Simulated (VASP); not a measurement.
Wanted: the native input for a VASP 6.6.1 run.

* Task: single point
* Functional: PBE
* Potentials or basis: VASP PAW PBE potentials, release 64 (Zn, Cd, Te, S)
* Cutoff: 520 eV
* k mesh: 4 × 4 × 4
* Occupations: gaussian, width 0.1 eV
* Spin: no spin polarisation
* Dipole correction: no
* Further INCAR settings: ALGO = Fast; EDIFF = 1e-06; NBANDS = 36

The structure of ZnCd2Te2S lies in POSCAR:

```
ZnCd2Te2S
1.0
    5.3627476277      0.0000000000      0.0000000000
    0.0000000000      5.3627476277      0.0000000000
    0.0000000000      0.0000000000      6.0779780860
Zn Cd Te S
1 2 2 1
Direct
    0.5000000000      0.5000000000      0.0000000000
    0.5000000000      0.0000000000      0.5000000000
    0.0000000000      0.5000000000      0.5000000000
    0.5000000000      0.0000000000      0.0000000000
    0.0000000000      0.5000000000      0.0000000000
    0.0000000000      0.0000000000      0.5000000000
```

The cell was generated, and may not be a known phase.

One way to write it, as run:

INCAR

```
  PREC = Accurate
  ENCUT = 520
  EDIFF = 1E-6
  ISMEAR = 0
  SIGMA = 0.1
  LREAL = False
  LASPH = True
  NELM = 80
  ALGO = Fast
  ISIF = 2
  LWAVE = False
  LCHARG = True
  GGA = PE
  LELF = True
  LVHAR = True
  NBANDS = 36
```

KPOINTS

```
regular mesh
0
Gamma
  4 4 4
```

Potentials or basis: VASP PAW PBE potentials, release 64 (Zn, Cd, Te, S).

Run with:

```console
$ cat potpaw_PBE.64/Zn/POTCAR potpaw_PBE.64/Cd/POTCAR potpaw_PBE.64/Te/POTCAR potpaw_PBE.64/S/POTCAR > POTCAR
$ mpirun -np 1 vasp_std > vasp.out
```

It gave:

```json
{"Pressure": "0.1 GPa", "Band gap on the k mesh": "zero (bands 27 and 28 overlap by 1.26 eV)"}
```

Caveat: spin-orbit coupling is left out, which moves the levels of the heavy elements.

Run time: 2.1 min on 1 thread of Oxide Virtual Turin-like Processor, with other jobs on the host, peak memory 0.3 GiB.
